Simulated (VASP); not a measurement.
# NiO (Fm-3m) in VASP: settings compared

NiO is run at these levels: r2SCAN+D3(BJ), PBEsol-based screened hybrid with 25 % exact exchange, r2SCAN+D4; tasks: single point.

All numbers are computed with VASP 6.6.1; they aren't measurements. Logs are shortened: lines on timing, memory, paths and dates and some standing lists are left out, and cuts for length are marked.

## Step 1: The cell of the first run

The structure is cubic, space group Fm-3m (No. 225). Conventional cell: a = 4.199 Å, b = 4.199 Å, c = 4.199 Å, α = 90.00°, β = 90.00°, γ = 90.00°. Ni (site symmetry m-3m) has 6 O at 2.10 Å within 2.8 Å. Within 2.8 Å of O (site symmetry m-3m) lie 6 Ni at 2.10 Å.

## Step 2: Single point, r2SCAN+D3(BJ), collinear spin, ferromagnetic start

POSCAR

```
NiO
1.0
    0.0000000000      2.0997159621      2.0997159621
    2.0997159621      0.0000000000      2.0997159621
    2.0997159621      2.0997159621      0.0000000000
Ni O
1 1
Direct
    0.0000000000      0.0000000000      0.0000000000
    0.5000000000      0.5000000000      0.5000000000
```

INCAR.step1

```
SYSTEM = NiO
ALGO = Normal ; EDIFF = 1E-5
ENCUT = 770 ; GGA = PE
GGA_COMPAT = .FALSE. ; ISMEAR = -1
ISPIN = 2 ; LASPH = .TRUE.
LCHARG = .FALSE. ; LMAXMIX = 4
LREAL = .FALSE. ; LWAVE = .TRUE.
MAGMOM = 1 0 ; NBANDS = 23
NELM = 200 ; PREC = Accurate
SIGMA = 0.05
```

INCAR.step2

```
SYSTEM = NiO
ALGO = Normal ; EDIFF = 1E-6
ENCUT = 770 ; GGA_COMPAT = .FALSE.
ISIF = 2 ; ISMEAR = -1
ISPIN = 2 ; ISTART = 1
IVDW = 12 ; LASPH = .TRUE.
LCHARG = .TRUE. ; LELF = .TRUE.
LMAXMIX = 4 ; LMIXTAU = .TRUE.
LORBIT = 11 ; LREAL = .FALSE.
LVHAR = .TRUE. ; LWAVE = .FALSE.
MAGMOM = 1 0 ; METAGGA = R2SCAN
NBANDS = 23 ; NELM = 200
PREC = Accurate ; SIGMA = 0.05
VDW_A1 = 0.49484001 ; VDW_A2 = 5.73083694
VDW_S6 = 1.0 ; VDW_S8 = 0.78981345
```

KPOINTS

```
k-points
0
G
  11 11 11
  0 0 0
```

Potentials or basis: VASP PAW PBE potentials, release 64 (Ni_sv_GW, O).

The run is started by

```console
cat potpaw_PBE.64/Ni_sv_GW/POTCAR potpaw_PBE.64/O/POTCAR > POTCAR
cp INCAR.step1 INCAR
mpirun -np 1 vasp_std > vasp.out
cp INCAR.step2 INCAR
mpirun -np 1 vasp_std > vasp.out
```

OUTCAR:

```text
SYSTEM = NiO
   EDIFF = 1E-6
   ENCUT = 770
   ISIF = 2
   ISMEAR = -1
   ISPIN = 2
   ISTART = 1
   IVDW = 12
   LASPH = .TRUE.
   LORBIT = 11
   LREAL = .FALSE.
   METAGGA = R2SCAN
   NELM = 200
   PREC = Accurate
 IVDW          = 12

 ion  position               nearest neighbor table
   1  0.000  0.000  0.000-   2 2.10   2 2.10   2 2.10   2 2.10   2 2.10   2 2.10
   2  0.500  0.500  0.500-   1 2.10   1 2.10   1 2.10   1 2.10   1 2.10   1 2.10

  LATTYP: Found a face centered cubic cell.
 ALAT       =     4.1994319242

  Lattice vectors:

 A1 = (   0.0000000000,   2.0997159621,   2.0997159621)
 A2 = (   2.0997159621,   0.0000000000,   2.0997159621)
 A3 = (   2.0997159621,   2.0997159621,   0.0000000000)

Analysis of symmetry for initial positions (statically):
=====================================================================
 Subroutine PRICEL returns:
 Original cell was already a primitive cell.

 Routine SETGRP: Setting up the symmetry group for a
 face centered cubic supercell.

 Subroutine GETGRP returns: Found 48 space group operations
 (whereof 48 operations were pure point group operations)
 out of a pool of 48 trial point group operations.

The static configuration has the point symmetry O_h .

Analysis of symmetry for dynamics (positions and initial velocities):
=====================================================================
 Subroutine PRICEL returns:
 Original cell was already a primitive cell.

 Routine SETGRP: Setting up the symmetry group for a
 face centered cubic supercell.

 Subroutine GETGRP returns: Found 48 space group operations
 (whereof 48 operations were pure point group operations)
 out of a pool of 48 trial point group operations.

The dynamic configuration has the point symmetry O_h .

Analysis of structural, dynamic, and magnetic symmetry:
=====================================================================
 Subroutine PRICEL returns:
 Original cell was already a primitive cell.

 Routine SETGRP: Setting up the symmetry group for a
 face centered cubic supercell.

 Subroutine GETGRP returns: Found 48 space group operations
 (whereof 48 operations were pure point group operations)
 out of a pool of 48 trial point group operations.

The overall configuration has the point symmetry O_h .

 Subroutine INISYM returns: Found 48 space group operations
 (whereof 48 operations are pure point group operations),
 and found     1 'primitive' translations

----------------------------------------------------------------------------------------

                                     Primitive cell

  volume of cell :      18.5145

  direct lattice vectors                    reciprocal lattice vectors
     0.000000000  2.099715962  2.099715962    -0.238127446  0.238127446  0.238127446
     2.099715962  0.000000000  2.099715962     0.238127446 -0.238127446  0.238127446
     2.099715962  2.099715962  0.000000000     0.238127446  0.238127446 -0.238127446

  length of vectors
     2.969446791  2.969446791  2.969446791     0.412448836  0.412448836  0.412448836

  position of ions in fractional coordinates (direct lattice)
     0.000000000  0.000000000  0.000000000
     0.500000000  0.500000000  0.500000000

  ion indices of the primitive-cell ions
   primitive index   ion index
                 1           1
                 2           2

----------------------------------------------------------------------------------------

 KPOINTS: k-points

Automatic generation of k-mesh.
 Grid dimensions read from file:
 generate k-points for:   11   11   11

 Generating k-lattice:

  Cartesian coordinates                     Fractional coordinates (reciprocal lattice)
    -0.021647950  0.021647950  0.021647950     0.090909091  0.000000000  0.000000000
     0.021647950 -0.021647950  0.021647950     0.000000000  0.090909091  0.000000000
     0.021647950  0.021647950 -0.021647950     0.000000000  0.000000000  0.090909091

  Length of vectors
     0.037495349  0.037495349  0.037495349

  Shift w.r.t. Gamma in fractional coordinates (k-lattice)
     0.000000000  0.000000000  0.000000000

 Subroutine IBZKPT returns following result:
 ===========================================

 Found     56 irreducible k-points:

 Following reciprocal coordinates:
            Coordinates               Weight
  0.000000  0.000000  0.000000      1.000000
  0.090909  0.000000  0.000000      8.000000
  0.181818  0.000000  0.000000      8.000000
  0.272727  0.000000  0.000000      8.000000
  0.363636  0.000000  0.000000      8.000000
  0.454545  0.000000  0.000000      8.000000
[... 16 lines left out ...]
 -0.272727  0.181818  0.000000     24.000000
 -0.181818  0.181818  0.000000     12.000000
 [... further k-points ...]
   k-points           NKPTS =     56   k-points in BZ     NKDIM =     56   number of bands    NBANDS=     23
   number of dos      NEDOS =    301   number of ions     NIONS =      2
   total plane-waves  NPLWV =  21952
   dimension x,y,z NGX =    28 NGY =   28 NGZ =   28
   dimension x,y,z NGXF=    56 NGYF=   56 NGZF=   56
   ions per type =               1   1
   NGX,Y,Z   is equivalent  to a cutoff of  15.68, 15.68, 15.68 a.u.
   NGXF,Y,Z  is equivalent  to a cutoff of  31.35, 31.35, 31.35 a.u.
 SYSTEM =  NiO
   PREC   = accura    normal or accurate (medium, high low for compatibility)
   ISTART =      1    job   : 0-new  1-cont  2-samecut
   ICHARG =      0    charge: 1-file 2-atom 10-const
   ISPIN  =      2    spin polarized calculation?
   LNONCOLLINEAR =      F non collinear calculations
   LSORBIT =      F    spin-orbit coupling
   LASPH  =      T    aspherical Exc in radial PAW
   ENCUT  =  770.0 eV  56.59 Ry    7.52 a.u.   6.72  6.72  6.72*2*pi/ulx,y,z
   NELM   =    200;   NELMIN=  2; NELMDL=  0     # of ELM steps
   EDIFF  = 0.1E-05   stopping-criterion for ELM
   LREAL  =      F    real-space projection
   EDIFFG = 0.1E-04   stopping-criterion for IOM
   NSW    =      0    number of steps for IOM
   IBRION =     -1    ionic relax: 0-MD 1-quasi-New 2-CG
   NFREE  =      0    steps in history (QN), initial steepest desc. (CG)
   ISIF   =      2    stress and relaxation
   ISYM   =      2    0-nonsym 1-usesym 2-fastsym
   POTIM  = 0.5000    time-step for ionic-motion
   TEBEG  =    0.0;   TEEND  =   0.0 temperature during run
   PSTRESS=    0.0 pullay stress
   NELECT =      24.0000    total number of electrons
   NUPDOWN=      -1.0000    fix difference up-down
   EMIN   =  10.00;   EMAX   =-10.00  energy-range for DOS
   EFERMI =   0.00;   METHOD = LEGACY
   ISMEAR =    -1;   SIGMA  =   0.05  broadening in eV -4-tet -1-fermi 0-gaus
   EFERMI_NEDOS =   21; number of points for ismear=-14 and -15
   IALGO  =     38    algorithm
   IMIX   =      4    mixing-type and parameters
     AMIX     =   0.40;   BMIX     =  1.00
     AMIX_MAG =   1.60;   BMIX_MAG =  1.00
  volume/ion in A,a.u.               =       9.26        62.47
  Fermi-wavevector in a.u.,A,eV,Ry     =   1.785013  3.373185 43.351850  3.186271
  Thomas-Fermi vector in A             =   2.848883
   LORBIT       =     11    0 simple, 1 ext, 2 COOP (PROOUT), +10 PAW based schemes
   METAGGA = R2SCAN    functional components
   LHFCALC =     F    Hartree Fock is set to
   AEXX    =    0.0000 exact exchange contribution
   IVDW    =    12    specifies the selected vdW correction
   LEPSILON=     F    determine dielectric tensor
   LRPA    =     F    only Hartree local field effects (RPA)
 spin polarized calculation
  energy-cutoff  :      770.00
  volume of cell :       18.51
 maximum number of plane-waves:       914
   NGX = 13   NGY = 13   NGZ = 13

 number of electron      23.9999993 magnetization       1.9999872

 Free energy of the ion-electron system (eV)
  ---------------------------------------------------
  ext. energy  EPLUGINS =         0.00000000
  ---------------------------------------------------
  free energy    TOTEN  =       -21.11742919 eV

  energy without entropy =      -21.11742796  energy(sigma->0) =      -21.11742858

 E-fermi :   6.8217     XC(G=0): -13.7247

 val. band max:        6.3176239546   @ k =   0.4545   0.0000   0.0000
 cond. band min:       7.2317475589   @ k =   0.0000   0.0000   0.0000
 fundamental gap:      0.9141236043
 Fermi energy:         6.8217330182

 spin component 1

 k-point     1 :       0.0000    0.0000    0.0000
  band No.  band energies     occupation
      1    -102.3643      1.00000
      2     -61.2560      1.00000
      3     -61.2560      1.00000
      4     -61.2559      1.00000
      5     -14.5825      1.00000
      6       2.4160      1.00000
[... 15 lines left out ...]
     22      32.8582      0.00000
     23      32.8582      0.00000
[... 575 lines left out ...]
      1    -102.3627      1.00000
      2     -61.2699      1.00000
      3     -61.2620      1.00000
      4     -61.2577      1.00000
      5     -13.8018      1.00000
      6      -0.1965      1.00000
[... 15 lines left out ...]
     22      38.0617      0.00000
     23      39.1121      0.00000

 [... further k-points ...]

 spin component 2

 k-point     1 :       0.0000    0.0000    0.0000
  band No.  band energies     occupation
      1     -99.2021      1.00000
      2     -58.2441      1.00000
      3     -58.2441      1.00000
      4     -58.2381      1.00000
      5     -14.0730      1.00000
      6       4.2196      1.00000
[... 15 lines left out ...]
     22      33.9426      0.00000
     23      33.9436      0.00000
[... 575 lines left out ...]
      1     -99.2004      1.00000
      2     -58.2609      1.00000
      3     -58.2462      1.00000
      4     -58.2454      1.00000
      5     -13.2436      1.00000
      6       0.6266      1.00000
[... 15 lines left out ...]
     22      38.6693      0.00000
     23      39.5361      0.00000

 [... further k-points ...]

------------------------ aborting loop because EDIFF is reached ----------------------------------------

 Edisp (eV)   -0.24887

 E8    (eV) :    -0.0729

  FORCE on cell =-STRESS in cart. coord.  units (eV):
  Direction    XX          YY          ZZ          XY          YZ          ZX
  --------------------------------------------------------------------------------------
  -------------------------------------------------------------------------------------
  Total      -0.42062    -0.42062    -0.42062     0.00000     0.00000     0.00000
  in kB     -36.39914   -36.39914   -36.39914     0.00000     0.00000     0.00000
  external pressure =      -36.40 kB  Pullay stress =        0.00 kB

 VOLUME and BASIS-vectors are now :
 -----------------------------------------------------------------------------
  energy-cutoff  :      770.00
  volume of cell :       18.51
      direct lattice vectors                 reciprocal lattice vectors
     0.000000000  2.099715962  2.099715962    -0.238127446  0.238127446  0.238127446
     2.099715962  0.000000000  2.099715962     0.238127446 -0.238127446  0.238127446
     2.099715962  2.099715962  0.000000000     0.238127446  0.238127446 -0.238127446

 POSITION                                       TOTAL-FORCE (eV/Angst)
 -----------------------------------------------------------------------------------
      0.00000      0.00000      0.00000        -0.000000     -0.000000     -0.000000
      2.09972      2.09972      2.09972         0.000000      0.000000      0.000000
 -----------------------------------------------------------------------------------
    total drift:                                0.000000      0.000000      0.000000

  FREE ENERGIE OF THE ION-ELECTRON SYSTEM (eV)
  ---------------------------------------------------
  free  energy   TOTEN  =       -21.3663004258 eV

  energy  without entropy=      -21.3662991956  energy(sigma->0) =      -21.36629981

 total charge

# of ion       s       p       d       f       tot
--------------------------------------------------
    1        2.145   6.205   7.733   0.010  16.092
    2        1.550   3.493   0.000   0.000   5.043
--------------------------------------------------
tot          3.695   9.698   7.733   0.010  21.135

 magnetization (x)

# of ion       s       p       d       f       tot
--------------------------------------------------
    1        0.007   0.009   1.688   0.000   1.704
    2        0.028   0.238   0.000   0.000   0.266
--------------------------------------------------
tot          0.035   0.247   1.688   0.000   1.970
```

Run time: 14 min. Hardware: 1 thread of AMD EPYC 7R43 (Zen 3), shared host; peak memory 0.23 GiB.

Results:

* Free energy: -21.3663 eV
* Pressure: -3.6 GPa
* Band gap on the k mesh: 0.91 eV (least direct gap 1.83 eV)
* Net moment: 2.00 μB per cell
* Site moments: Ni +1.70; O +0.27 μB
* Valence electrons inside the program's atomic spheres: Ni 16.09; O 5.04
* Dispersion energy per atom: -0.124 eV

Caveat: the cell stands under tension; the PAW data sets were made with another functional, which shifts forces and pressure a little; an odd mesh through Γ misses points on the zone boundary, where band edges can lie; a cell with one magnetic atom can't hold antiferromagnetic order, which such compounds often take. r2SCAN opens gaps a little over a GGA but as a rule still falls short of measured ones.

## Step 3: Single point, r2SCAN+D3(BJ), collinear spin, ferromagnetic start

This run uses another cell than the first one, of 8.89 Å³/atom.

POSCAR

```
NiO
1.0
    0.0000000000      2.0719018797      2.0719018797
    2.0719018797      0.0000000000      2.0719018797
    2.0719018797      2.0719018797      0.0000000000
Ni O
1 1
Direct
    0.0000000000      0.0000000000      0.0000000000
    0.5000000000      0.5000000000      0.5000000000
```

INCAR.step1

```
  PREC = Accurate
  ENCUT = 770
  ISMEAR = -1
  SIGMA = 0.05
  LREAL = F
  LASPH = T
  NELM = 200
  ISPIN = 2
  MAGMOM = 1 0
  LMAXMIX = 4
  NBANDS = 23
  GGA = PE
  ALGO = Normal
  EDIFF = 1E-5
  LWAVE = T
  LCHARG = F
  GGA_COMPAT = F
```

INCAR.step2

```
  PREC = Accurate
  ENCUT = 770
  EDIFF = 1E-6
  ISMEAR = -1
  SIGMA = 0.05
  LREAL = F
  LASPH = T
  NELM = 200
  ALGO = Normal
  ISIF = 2
  LWAVE = F
  LCHARG = T
  ISPIN = 2
  MAGMOM = 1 0
  LORBIT = 11
  LMAXMIX = 4
  METAGGA = R2SCAN
  LMIXTAU = T
  IVDW = 12
  VDW_S6 = 1.0
  VDW_S8 = 0.78981345
  VDW_A1 = 0.49484001
  VDW_A2 = 5.73083694
  LELF = T
  LVHAR = T
  NBANDS = 23
  ISTART = 1
  GGA_COMPAT = F
```

KPOINTS

```
regular mesh
0
Gamma
  11 11 11
```

Potentials or basis: VASP PAW PBE potentials, release 64 (Ni_sv_GW, O).

The run is started by

```console
cat potpaw_PBE.64/Ni_sv_GW/POTCAR potpaw_PBE.64/O/POTCAR > POTCAR
cp INCAR.step1 INCAR
mpirun -np 1 vasp_std > vasp.out
cp INCAR.step2 INCAR
mpirun -np 1 vasp_std > vasp.out
```

OUTCAR:

```text
PREC = Accurate
   ENCUT = 770
   EDIFF = 1E-6
   ISMEAR = -1
   LREAL = F
   LASPH = T
   NELM = 200
   ISIF = 2
   ISPIN = 2
   LORBIT = 11
   METAGGA = R2SCAN
   IVDW = 12
   ISTART = 1
 IVDW          = 12

 ion  position               nearest neighbor table
   1  0.000  0.000  0.000-   2 2.07   2 2.07   2 2.07   2 2.07   2 2.07   2 2.07
   2  0.500  0.500  0.500-   1 2.07   1 2.07   1 2.07   1 2.07   1 2.07   1 2.07

  LATTYP: Found a face centered cubic cell.
 ALAT       =     4.1438037594

  Lattice vectors:
[... 1468 lines left out ...]

 VOLUME and BASIS-vectors are now :
 -----------------------------------------------------------------------------
  energy-cutoff  :      770.00
  volume of cell :       17.79
      direct lattice vectors                 reciprocal lattice vectors
     0.000000000  2.071901880  2.071901880    -0.241324169  0.241324169  0.241324169
     2.071901880  0.000000000  2.071901880     0.241324169 -0.241324169  0.241324169
     2.071901880  2.071901880  0.000000000     0.241324169  0.241324169 -0.241324169

 POSITION                                       TOTAL-FORCE (eV/Angst)
 -----------------------------------------------------------------------------------
      0.00000      0.00000      0.00000         0.000000      0.000000      0.000000
      2.07190      2.07190      2.07190        -0.000000     -0.000000     -0.000000
 -----------------------------------------------------------------------------------
    total drift:                               -0.000000      0.000000      0.000000

  FREE ENERGIE OF THE ION-ELECTRON SYSTEM (eV)
  ---------------------------------------------------
  free  energy   TOTEN  =       -21.3610550345 eV

  energy  without entropy=      -21.3610507940  energy(sigma->0) =      -21.36105291

 total charge

# of ion       s       p       d       f       tot
--------------------------------------------------
    1        2.149   6.222   7.744   0.011  16.127
    2        1.551   3.517   0.000   0.000   5.068
--------------------------------------------------
tot          3.700   9.739   7.744   0.011  21.194

 magnetization (x)

# of ion       s       p       d       f       tot
--------------------------------------------------
    1        0.007   0.010   1.683   0.000   1.700
    2        0.030   0.241   0.000   0.000   0.271
--------------------------------------------------
tot          0.037   0.251   1.683   0.000   1.971
```

OUTCAR.step1:

```text
PREC = Accurate
   ENCUT = 770
   ISMEAR = -1
   LREAL = F
   LASPH = T
   NELM = 200
[... 1487 lines left out ...]
 -----------------------------------------------------------------------------------
      0.00000      0.00000      0.00000        -0.000000      0.000000     -0.000000
      2.07190      2.07190      2.07190         0.000000     -0.000000      0.000000
 -----------------------------------------------------------------------------------
    total drift:                                0.000000      0.000000      0.000000

  FREE ENERGIE OF THE ION-ELECTRON SYSTEM (eV)
  ---------------------------------------------------
  free  energy   TOTEN  =       -12.4087635280 eV

  energy  without entropy=      -12.3973113245  energy(sigma->0) =      -12.40303743
```

Run time: 4.4 min. Hardware: 1 thread of Intel Xeon Platinum 8488C (Sapphire Rapids), shared host; peak memory 0.25 GiB.

Results:

```
Free energy                                           : -21.3611 eV
Pressure                                              : 5.6 GPa
Band gap on the k mesh                                : 0.77 eV (least direct gap 1.78 eV)
Net moment                                            : 2.00 μB per cell
Site moments                                          : Ni +1.70; O +0.27 μB
Valence electrons inside the program's atomic spheres : Ni 16.13; O 5.07
Dispersion energy per atom                            : -0.128 eV
```

Caveat: the cell stands under pressure; the PAW data sets were made with another functional, which shifts forces and pressure a little; an odd mesh through Γ misses points on the zone boundary, where band edges can lie; a cell with one magnetic atom can't hold antiferromagnetic order, which such compounds often take.

(Part 1 of 2 ends here.)
